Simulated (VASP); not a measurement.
Crystal: MnO.

```
Mn O
1.0
     0.00000    2.22295    2.22295
     2.22295    0.00000    2.22295
     2.22295    2.22295    0.00000
Mn O
1 1
Direct
  0.00000 0.00000 0.00000
  0.50000 0.50000 0.50000
```

Base run:

- Program: VASP 6.6.1
- Functional: PBE
- Potentials or basis: VASP PAW PBE potentials, release 64 (Mn_pv, O)
- Cutoff: 600 eV
- k mesh: 8 × 8 × 8
- Occupations: gaussian, width 0.05 eV
- Spin: no spin polarisation

Its results: pressure -34.2 GPa.

Question: The run is repeated on the same cell with these changes: k mesh from 8 × 8 × 8 to 4 × 4 × 4. What comes out?

Answer: Pressure -34.9 GPa.

Caveats: some runs use coarse meshes; an odd number of electrons without spin polarisation forces a metal; a magnetic or distorted state may lie lower; the run has no spin polarisation.

Of two timed runs behind this (PBE single point; inputs of 2 atoms), the shorter needed 9.6 s of wall time and the longer 24 s, on one MPI rank of Intel Xeon Platinum 8375C (Ice Lake). The hosts were shared with other jobs, which can slow a run.
